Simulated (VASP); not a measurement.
A run of VASP 6.6.1 is set up as follows.

The input INCAR:

```
ALGO     = Normal         # electronic algorithm
EDIFF    = 1E-6           # SCF threshold, eV
ENCUT    = 520            # plane-wave cutoff, eV
GGA      = PE             # functional
ISIF     = 2              # what is computed and relaxed
ISMEAR   = 0              # smearing method
LASPH    = T              # aspherical terms in the spheres
LCHARG   = T              # write CHGCAR
LELF     = T              # ELF
LREAL    = F              # projectors in reciprocal space
LVHAR    = T            
LWAVE    = F              # write WAVECAR
NBANDS   = 34             # bands
NELM     = 60             # most SCF steps
PREC     = Accurate       # precision mode
SIGMA    = 0.1            # smearing width, eV
```

KPOINTS

```
k-points
0
Gamma
  6 10 6
```

File POSCAR:

```
NbWS4
1.0
    5.6885456825      0.0000000000      0.0433521743
    0.0000000000      3.2765013795      0.0000000000
   -1.9873918039      0.0000000000      6.7831309433
Nb W S
1 1 4
Direct
    0.9954050409      0.0000000000      0.9999525534
    0.5042398001      0.5000000000      0.0000000411
    0.7495551565      0.5000000000      0.7691416718
    0.9066547340      0.5000000000      0.2309100324
    0.2622101955      0.0000000000      0.7740285693
    0.4159350731      0.0000000000      0.2259671320
```

Potentials or basis: VASP PAW PBE potentials, release 64 (Nb_sv, W_sv, S).

Launch:

```bash
$ cat potpaw_PBE.64/Nb_sv/POTCAR potpaw_PBE.64/W_sv/POTCAR potpaw_PBE.64/S/POTCAR > POTCAR
$ mpirun -np 1 vasp_std > vasp.out
```

(1) Estimate the pressure.

(2) Estimate the band gap on the k mesh.

(3) Predict the largest force.

## Answers

(1) -0.2 GPa.

(2) zero (an odd number of electrons rules out a gap without spin polarisation).

(3) 0.028 eV/Å.

Caveat: spin-orbit coupling is left out, which moves the levels of the heavy elements; this functional lacks dispersion, which binds layers or chains, so the pressure and a relaxed spacing across them are unreliable; an odd number of electrons without spin polarisation forces a metal; a magnetic or distorted state may lie lower.

The PBE single point behind this (6 atoms in its input) took 3.8 min of wall time on one MPI rank of AMD EPYC 9R45 (Zen 5). The host was shared with other jobs.
